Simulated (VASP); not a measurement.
# CaHCl in VASP: single point with r2SCAN

Aim: the single point of CaHCl with r2SCAN.

Program: VASP 6.6.1. These are calculated values, not measurements. Logs are shortened: lines on timing, memory, paths and dates and some standing lists are left out, and cuts for length are marked.

## Step 1: The cell of the first run

The cell holds a slab with vacuum, 6 atoms: a = 6.896 Å, b = 3.854 Å, c = 13.092 Å, α = 90.00°, β = 90.00°, γ = 90.64°.

## Step 2: Single point, r2SCAN

Contents of POSCAR:

```
CaHCl
1.0
   -6.8962420000      0.0000000000      0.0000000000
    0.0432050000      3.8541200000      0.0000000000
    0.0000000000      0.0000000000    -13.0919290000
Ca H Cl
2 2 2
Direct
    0.8491320000      0.1013570000      0.7659220000
    0.1605080000      0.4252420000      0.9348940000
    0.0068700000      0.9338310000      0.9198620000
    0.9681180000      0.5272010000      0.7751890000
    0.2916570000      0.9424640000      0.7922650000
    0.6801570000      0.4485460000      0.9191760000
```

Contents of INCAR.step1:

```
SYSTEM = CaHCl
ALGO     = Normal         ! electronic algorithm
EDIFF    = 1E-5           ! SCF threshold, eV
ENCUT    = 440            ! plane-wave cutoff, eV
GGA      = PE             ! functional
GGA_COMPAT= .False.      
ISMEAR   = -1             ! smearing method
LASPH    = .True.         ! aspherical terms in the spheres
LCHARG   = .False.        ! write CHGCAR
LREAL    = .False.        ! projectors in reciprocal space
LWAVE    = .True.         ! write WAVECAR
NBANDS   = 27             ! bands
NELM     = 120            ! most SCF steps
NELMDL   = -8           
PREC     = Accurate       ! precision mode
SIGMA    = 0.1            ! smearing width, eV
```

Contents of INCAR.step2:

```
SYSTEM = CaHCl
ALGO     = Normal         ! electronic algorithm
EDIFF    = 1E-6           ! SCF threshold, eV
ENCUT    = 440            ! plane-wave cutoff, eV
GGA_COMPAT= .False.      
ISIF     = 2              ! what is computed and relaxed
ISMEAR   = -1             ! smearing method
ISTART   = 1            
LASPH    = .True.         ! aspherical terms in the spheres
LCHARG   = .True.         ! write CHGCAR
LELF     = .True.         ! ELF
LMIXTAU  = .True.       
LREAL    = .False.        ! projectors in reciprocal space
LVHAR    = .True.       
LWAVE    = .False.        ! write WAVECAR
METAGGA  = R2SCAN         ! meta-GGA
NBANDS   = 27             ! bands
NELM     = 120            ! most SCF steps
PREC     = Accurate       ! precision mode
SIGMA    = 0.1            ! smearing width, eV
```

Contents of KPOINTS:

```
Automatic mesh
0
Gamma
  3 5 1
  0.5 0.5 0
```

Potentials or basis: VASP PAW PBE potentials, release 64 (Ca_sv, H, Cl).

On the command line:

```console
> cat potpaw_PBE.64/Ca_sv/POTCAR potpaw_PBE.64/H/POTCAR potpaw_PBE.64/Cl/POTCAR > POTCAR
> cp INCAR.step1 INCAR
> mpirun -np 1 vasp_std > vasp.out
> cp INCAR.step2 INCAR
> mpirun -np 1 vasp_std > vasp.out
```

OUTCAR:

```text
SYSTEM = CaHCl
   EDIFF = 1E-6
   ENCUT = 440
   ISIF = 2
   ISMEAR = -1
   ISTART = 1
   LASPH = .True.
   LREAL = .False.
   METAGGA = R2SCAN
   NELM = 120
   PREC = Accurate

 ion  position               nearest neighbor table
   1  0.849  0.101  0.766-   4 1.83   6 2.69
   2  0.161  0.425  0.935-   5 2.79   5 2.87
   3  0.007  0.934  0.920-
   4  0.968  0.527  0.775-   1 1.83
   5  0.292  0.942  0.792-   2 2.79   2 2.87
   6  0.680  0.449  0.919-   1 2.69

  Warning from LATTYP: Monoclinic adjustment (A1->A3, A2->A1, A3->A2)!
  LATTYP: Found a simple monoclinic cell.
 ALAT       =     3.8543621582
 B/A-ratio  =     3.3966525362
 C/A-ratio  =     1.7892044694
 COS(beta)  =    -0.0112093774

  Lattice vectors:

 A1 = (   0.0432050000,   3.8541200000,   0.0000000000)
 A2 = (   0.0000000000,   0.0000000000, -13.0919290000)
 A3 = (  -6.8962420000,   0.0000000000,   0.0000000000)

Analysis of symmetry for initial positions (statically):
=====================================================================
 Subroutine PRICEL returns:
 Original cell was already a primitive cell.

 Routine SETGRP: Setting up the symmetry group for a
 simple monoclinic supercell.

 Subroutine GETGRP returns: Found  1 space group operations
 (whereof  1 operations were pure point group operations)
 out of a pool of  4 trial point group operations.

The static configuration has the point symmetry C_1 .

Analysis of symmetry for dynamics (positions and initial velocities):
=====================================================================
 Subroutine PRICEL returns:
 Original cell was already a primitive cell.

 Routine SETGRP: Setting up the symmetry group for a
 simple monoclinic supercell.

 Subroutine GETGRP returns: Found  1 space group operations
 (whereof  1 operations were pure point group operations)
 out of a pool of  4 trial point group operations.

The dynamic configuration has the point symmetry C_1 .

 Subroutine INISYM returns: Found  1 space group operations
 (whereof  1 operations are pure point group operations),
 and found     1 'primitive' translations

----------------------------------------------------------------------------------------

                                     Primitive cell

  volume of cell :     347.9697

  direct lattice vectors                    reciprocal lattice vectors
    -6.896242000  0.000000000  0.000000000    -0.145006512  0.001625535  0.000000000
     0.043205000  3.854120000  0.000000000     0.000000000  0.259462601  0.000000000
     0.000000000  0.000000000-13.091929000     0.000000000  0.000000000 -0.076382938

  length of vectors
     6.896242000  3.854362158 13.091929000     0.145015623  0.259462601  0.076382938

  position of ions in fractional coordinates (direct lattice)
     0.849132000  0.101357000  0.765922000
     0.160508000  0.425242000  0.934894000
     0.006870000  0.933831000  0.919862000
     0.968118000  0.527201000  0.775189000
     0.291657000  0.942464000  0.792265000
     0.680157000  0.448546000  0.919176000

  ion indices of the primitive-cell ions
   primitive index   ion index
                 1           1
                 2           2
                 3           3
                 4           4
                 5           5
                 6           6

----------------------------------------------------------------------------------------

 KPOINTS: Automatic mesh

Automatic generation of k-mesh.
 Grid dimensions read from file:
 generate k-points for:    3    5    1

 Generating k-lattice:

  Cartesian coordinates                     Fractional coordinates (reciprocal lattice)
    -0.048335504  0.000541845  0.000000000     0.333333333  0.000000000  0.000000000
     0.000000000  0.051892520  0.000000000     0.000000000  0.200000000  0.000000000
     0.000000000  0.000000000 -0.076382938     0.000000000  0.000000000  1.000000000

  Length of vectors
     0.048338541  0.051892520  0.076382938

  Shift w.r.t. Gamma in fractional coordinates (k-lattice)
     0.500000000  0.500000000  0.000000000

 Subroutine IBZKPT returns following result:
 ===========================================

 Found      8 irreducible k-points:

 Following reciprocal coordinates:
            Coordinates               Weight
  0.166667  0.100000  0.000000      2.000000
  0.500000  0.100000  0.000000      2.000000
 -0.166667  0.100000  0.000000      2.000000
  0.166667  0.300000  0.000000      2.000000
  0.500000  0.300000  0.000000      2.000000
 -0.166667  0.300000  0.000000      2.000000
  0.166667  0.500000  0.000000      2.000000
  0.500000  0.500000  0.000000      1.000000
   k-points           NKPTS =      8   k-points in BZ     NKDIM =      8   number of bands    NBANDS=     27
   number of dos      NEDOS =    301   number of ions     NIONS =      6
   total plane-waves  NPLWV = 120960
   dimension x,y,z NGX =    48 NGY =   28 NGZ =   90
   dimension x,y,z NGXF=    96 NGYF=   56 NGZF=  180
   ions per type =               2   2   2
   NGX,Y,Z   is equivalent  to a cutoff of  11.57, 12.08, 11.43 a.u.
   NGXF,Y,Z  is equivalent  to a cutoff of  23.14, 24.15, 22.86 a.u.
 SYSTEM =  CaHCl
   PREC   = accura    normal or accurate (medium, high low for compatibility)
   ISTART =      1    job   : 0-new  1-cont  2-samecut
   ICHARG =      0    charge: 1-file 2-atom 10-const
   ISPIN  =      1    spin polarized calculation?
   LNONCOLLINEAR =      F non collinear calculations
   LSORBIT =      F    spin-orbit coupling
   LASPH  =      T    aspherical Exc in radial PAW
   ENCUT  =  440.0 eV  32.34 Ry    5.69 a.u.  11.79  6.59 22.39*2*pi/ulx,y,z
   NELM   =    120;   NELMIN=  2; NELMDL=  0     # of ELM steps
   EDIFF  = 0.1E-05   stopping-criterion for ELM
   LREAL  =      F    real-space projection
   EDIFFG = 0.1E-04   stopping-criterion for IOM
   NSW    =      0    number of steps for IOM
   IBRION =     -1    ionic relax: 0-MD 1-quasi-New 2-CG
   NFREE  =      0    steps in history (QN), initial steepest desc. (CG)
   ISIF   =      2    stress and relaxation
   ISYM   =      2    0-nonsym 1-usesym 2-fastsym
   POTIM  = 0.5000    time-step for ionic-motion
   TEBEG  =    0.0;   TEEND  =   0.0 temperature during run
   PSTRESS=    0.0 pullay stress
   NELECT =      36.0000    total number of electrons
   NUPDOWN=      -1.0000    fix difference up-down
   EMIN   =  10.00;   EMAX   =-10.00  energy-range for DOS
   EFERMI =   0.00;   METHOD = LEGACY
   ISMEAR =    -1;   SIGMA  =   0.10  broadening in eV -4-tet -1-fermi 0-gaus
   EFERMI_NEDOS =   21; number of points for ismear=-14 and -15
   IALGO  =     38    algorithm
   IMIX   =      4    mixing-type and parameters
     AMIX     =   0.40;   BMIX     =  1.00
     AMIX_MAG =   1.60;   BMIX_MAG =  1.00
  volume/ion in A,a.u.               =      57.99       391.37
  Fermi-wavevector in a.u.,A,eV,Ry     =   0.768532  1.452315  8.036162  0.590641
  Thomas-Fermi vector in A             =   1.869325
   LORBIT       =      0    0 simple, 1 ext, 2 COOP (PROOUT), +10 PAW based schemes
   METAGGA = R2SCAN    functional components
   LHFCALC =     F    Hartree Fock is set to
   AEXX    =    0.0000 exact exchange contribution
   IVDW    =     0    specifies the selected vdW correction
   LEPSILON=     F    determine dielectric tensor
   LRPA    =     F    only Hartree local field effects (RPA)
 non-spin polarized calculation
  energy-cutoff  :      440.00
  volume of cell :      347.97
 maximum number of plane-waves:      7317
 NGX is ok and might be reduce to    48
   NGX = 23   NGY = 13   NGZ = 45

 number of electron      35.9999999 magnetization

 Free energy of the ion-electron system (eV)
  ---------------------------------------------------
  ext. energy  EPLUGINS =         0.00000000
  ---------------------------------------------------
  free energy    TOTEN  =       -39.40692664 eV

  energy without entropy =      -39.40692612  energy(sigma->0) =      -39.40692638

 E-fermi :  -0.8755     XC(G=0):  -3.6536

 val. band max:       -2.4247531335   @ k =   0.5000   0.1000   0.0000
 cond. band min:       0.6927509561   @ k =  -0.1667   0.1000   0.0000
 fundamental gap:      3.1175040896
 Fermi energy:        -0.8754883524

 k-point     1 :       0.1667    0.1000    0.0000
  band No.  band energies     occupation
      1     -44.1898      2.00000
      2     -43.8127      2.00000
      3     -24.4745      2.00000
      4     -24.2830      2.00000
      5     -24.1682      2.00000
      6     -24.0741      2.00000
[... 19 lines left out ...]
     26       3.0140      0.00000
     27       3.2299      0.00000

 k-point     2 :       0.5000    0.1000    0.0000
  band No.  band energies     occupation
      1     -44.1898      2.00000
      2     -43.8127      2.00000
      3     -24.4747      2.00000
      4     -24.2835      2.00000
      5     -24.1682      2.00000
      6     -24.0739      2.00000
[... 19 lines left out ...]
     26       3.1990      0.00000
     27       3.3481      0.00000

 k-point     3 :      -0.1667    0.1000    0.0000
  band No.  band energies     occupation
      1     -44.1898      2.00000
      2     -43.8127      2.00000
      3     -24.4745      2.00000
      4     -24.2830      2.00000
      5     -24.1682      2.00000
      6     -24.0740      2.00000
[... 19 lines left out ...]
     26       3.0379      0.00000
     27       3.3708      0.00000

 k-point     4 :       0.1667    0.3000    0.0000
  band No.  band energies     occupation
      1     -44.1862      2.00000
      2     -43.8087      2.00000
      3     -24.4655      2.00000
      4     -24.2728      2.00000
      5     -24.2348      2.00000
      6     -24.0710      2.00000
[... 19 lines left out ...]
     26       3.2767      0.00000
     27       3.4193      0.00000

 k-point     5 :       0.5000    0.3000    0.0000
  band No.  band energies     occupation
      1     -44.1862      2.00000
      2     -43.8087      2.00000
      3     -24.4656      2.00000
      4     -24.2732      2.00000
      5     -24.2349      2.00000
      6     -24.0708      2.00000
[... 19 lines left out ...]
     26       3.5066      0.00000
     27       3.6445      0.00000

 k-point     6 :      -0.1667    0.3000    0.0000
  band No.  band energies     occupation
      1     -44.1862      2.00000
      2     -43.8087      2.00000
      3     -24.4654      2.00000
      4     -24.2728      2.00000
      5     -24.2348      2.00000
      6     -24.0710      2.00000
[... 19 lines left out ...]
     26       3.2868      0.00000
     27       3.4687      0.00000

 k-point     7 :       0.1667    0.5000    0.0000
  band No.  band energies     occupation
      1     -44.1839      2.00000
      2     -43.8063      2.00000
      3     -24.4598      2.00000
      4     -24.2776      2.00000
      5     -24.2643      2.00000
      6     -24.0698      2.00000
[... 19 lines left out ...]
     26       3.5115      0.00000
     27       3.7706      0.00000

 k-point     8 :       0.5000    0.5000    0.0000
  band No.  band energies     occupation
      1     -44.1839      2.00000
      2     -43.8063      2.00000
      3     -24.4599      2.00000
      4     -24.2778      2.00000
      5     -24.2647      2.00000
      6     -24.0696      2.00000
[... 19 lines left out ...]
     26       3.5433      0.00000
     27       3.8430      0.00000

------------------------ aborting loop because EDIFF is reached ----------------------------------------

  FORCE on cell =-STRESS in cart. coord.  units (eV):
  Direction    XX          YY          ZZ          XY          YZ          ZX
  --------------------------------------------------------------------------------------
  -------------------------------------------------------------------------------------
  Total       -1.7397297      2.4089500     -2.0970742     -3.5947391     -1.8177299     -0.3608467
  in kB       -8.0103408     11.0916715     -9.6556833    -16.5514705     -8.3694816     -1.6614677
  external PRESSURE =      -2.1914509 kB  Pullay stress =       0.0000000 kB

 VOLUME and BASIS-vectors are now :
 -----------------------------------------------------------------------------
  energy-cutoff  :      440.00
  volume of cell :      347.97
      direct lattice vectors                 reciprocal lattice vectors
    -6.896242000  0.000000000  0.000000000    -0.145006512  0.001625535  0.000000000
     0.043205000  3.854120000  0.000000000     0.000000000  0.259462601  0.000000000
     0.000000000  0.000000000-13.091929000     0.000000000  0.000000000 -0.076382938

 POSITION                                       TOTAL-FORCE (eV/Angst)
 -----------------------------------------------------------------------------------
     -5.85144      0.39064    -10.02740         0.767330     -2.598525     -1.459377
     -1.08853      1.63893    -12.23957         0.051031      0.524110      1.637000
     -0.00703      3.59910    -12.04277        -0.135852      0.180271     -0.832860
     -6.65360      2.03190    -10.14872        -0.512683      1.538745      0.465901
     -1.97062      3.63237    -10.37228        -0.552942      0.364292      0.256648
     -4.67115      1.72875    -12.03379         0.383117     -0.008892     -0.067312
 -----------------------------------------------------------------------------------
    total drift:                                0.002541      0.001591     -0.000337

  FREE ENERGIE OF THE ION-ELECTRON SYSTEM (eV)
  ---------------------------------------------------
  free  energy   TOTEN  =       -39.4069266410 eV

  energy  without entropy=      -39.4069261219  energy(sigma->0) =      -39.40692638
```

Run time: 6.1 min. Hardware: 1 thread of Intel Xeon Platinum 8259CL at 2.50GHz (Skylake/Cascade Lake), shared host; peak memory 0.39 GiB.

What came out:

- Free energy: -39.4069 eV
- Largest force: 3.077 eV/Å
- Band gap on the k mesh: 3.12 eV, indirect (least direct gap 3.15 eV)

Forces on the atoms (eV/Å):
```
Ca   0.767 -2.599 -1.459
Ca   0.051  0.524  1.637
H   -0.136  0.180 -0.833
H   -0.513  1.539  0.466
Cl  -0.553  0.364  0.257
Cl   0.383 -0.009 -0.067
```

Levels at points of the mesh, in eV from the valence-band top:
| k point | band 16 | band 17 | band 18 | band 19 | band 20 | band 21 |
| --- | --- | --- | --- | --- | --- | --- |
| (0.50, 0.50, 0.00) | -1.36 | -0.50 | -0.24 | 3.82 | 3.91 | 4.91 |

Caveat: the PAW data sets were made with another functional, which shifts forces and pressure a little.
